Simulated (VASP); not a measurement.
**Er4Cl: single point with PBE**

Crystal: Er4Cl.

```xyz
5
Lattice="7.6273 0.0000 0.0000 0.0000 7.6273 0.0000 0.0000 0.0000 3.1673" Properties=species:S:1:pos:R:3 pbc="T T T"
Er    6.0605    3.8137    0.0000
Er    1.5668    3.8137    0.0000
Er    3.8137    1.5668    0.0000
Er    3.8137    6.0605    0.0000
Cl    0.0000    0.0000    0.0000
```

The cell was generated, and may not be a known phase.

```yaml
Program: VASP 6.6.1
Task: single point
Functional: PBE
Potentials_or_basis: VASP PAW PBE potentials, release 64 (Er_3, Cl), 4f in core
Cutoff: 500 eV
k_mesh: 6 × 6 × 12
Occupations: gaussian, width 0.1 eV
Spin: no spin polarisation
```

* Pressure: 0.1 GPa
* Largest force: 0.014 eV/Å
* Band gap on the k mesh: zero (an odd number of electrons rules out a gap without spin polarisation)

Forces on the atoms (eV/Å):
```
Er  -0.014  0.000  0.000
Er   0.014  0.000  0.000
Er   0.000  0.014  0.000
Er   0.000 -0.014  0.000
Cl   0.000  0.000  0.000
```

Stress tensor (GPa, compression positive):
```
0.08 0.00 0.00
0.00 0.08 0.00
0.00 0.00 0.17
```

Levels at points of the mesh, in eV from the Fermi level:
| k point | band 18 | band 19 | band 20 | band 21 | band 22 | band 23 | band 24 | band 25 | band 26 | band 27 |
| --- | --- | --- | --- | --- | --- | --- | --- | --- | --- | --- |
| (0.00, 0.00, 0.00) | -1.66 | -1.66 | -0.98 | -0.18 | 0.00 | 0.38 | 0.38 | 0.50 | 0.76 | 1.21 |
| (0.50, 0.00, 0.00) | -1.75 | -1.04 | -0.56 | -0.02 | 0.00 | 0.05 | 0.37 | 0.47 | 0.67 | 0.67 |
| (0.50, 0.50, 0.00) | -2.04 | -0.43 | -0.31 | -0.27 | 0.00 | 0.27 | 0.27 | 0.29 | 0.75 | 0.75 |
| (0.00, 0.00, 0.50) | -1.51 | -0.56 | -0.50 | -0.50 | -0.31 | 0.64 | 0.86 | 0.86 | 1.05 | 1.44 |
| (0.50, 0.00, 0.50) | -0.92 | -0.85 | -0.72 | -0.13 | -0.11 | -0.02 | 0.44 | 1.06 | 1.09 | 1.30 |
| (0.50, 0.50, 0.50) | -0.90 | -0.86 | -0.86 | 0.11 | 0.22 | 0.22 | 0.23 | 0.23 | 0.58 | 1.26 |

It took 6.4 min on 1 thread of Intel(R) Xeon(R) Platinum 8259CL CPU @ 2.50GHz (Skylake/Cascade Lake), on a shared host, peak memory 0.45 GiB.

Caveat: spin-orbit coupling is left out, which moves the levels of the heavy elements; the 4f electrons are frozen in the core, so they carry no moment and show no levels; the run has no spin polarisation. Spin polarisation is off, so any magnetic state and its effect on volume and gap are missing.
